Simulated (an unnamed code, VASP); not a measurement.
## Two plane-wave programs on Hf2Si

```
Hf Si
1.0
     6.51065    0.00000    0.00000
     0.00000    6.51065    0.00000
     0.10286    0.00000    5.14322
Hf Si
8 4
Direct
  0.15674 0.34327 0.00165
  0.84326 0.34327 0.49835
  0.84326 0.65673 0.99835
  0.15674 0.65673 0.50165
  0.65674 0.84327 0.50165
  0.34326 0.84327 0.99835
  0.34326 0.15673 0.49835
  0.65674 0.15673 0.00165
  0.00000 0.99943 0.25000
  0.00000 0.00057 0.75000
  0.50000 0.49943 0.75000
  0.50000 0.50057 0.25000
```

Change from the starting cell: shear of c along a, cell held, atoms relaxed: +2.0 %.

Alike in both runs: functional PBEsol; k mesh 6 × 6 × 8; occupations gaussian, width 0.1 eV; no spin polarisation.

The unnamed code relaxed the structure, and its values are those at the end. VASP's run is a single point on that final structure, the one shown.

```csv
,VASP,unnamed code
version,VASP 6.6.1,unnamed code
potentials or method,"VASP PAW PBE potentials, release 64 (Hf_pv, Si), cutoff 520 eV","scalar-relativistic, plane waves, PAW"
valence electrons in the cell,96,224
```

|  | VASP | unnamed code | unnamed code less VASP |
| --- | --- | --- | --- |
| gap on the k mesh at the Fermi level (eV) | none | none | - |
| pressure (GPa) | -0.1 | 0.1 | +0.17 |
| rms of the force components (eV/Å) | 0.005 | 0.001 | -0.0041 |

VASP's potentials were made for PBE, not for PBEsol. A gap of «none» marks a metal or a gap that the smearing closes. VASP's potentials hold 96 valence electrons a cell and the unnamed code's 224, so a difference there can come from the potentials and not from the codes. The unnamed code's warnings: stress scf threshold loose.

Spin-orbit coupling is off throughout.

Run times:

|  | unnamed code | VASP |
| --- | --- | --- |
| wall time | 191 s | not given |
| run on | 1 thread | 1 core |
| processor | AMD EPYC 9R45 (Zen 5) | Intel Xeon 6975P-C (Granite Rapids) |
| launch command | `dft run input.yaml --threads 1 --pin off --max-ram 2560MiB --backend cpu --events-out ev --progress --plain --runs-dir out` | `mpirun -np 1 vasp_std > vasp.out` |

Each run was timed once on a shared host, so it is rough. The unnamed code's time covers its whole relaxation, of 3 steps. The unnamed code was a development build.
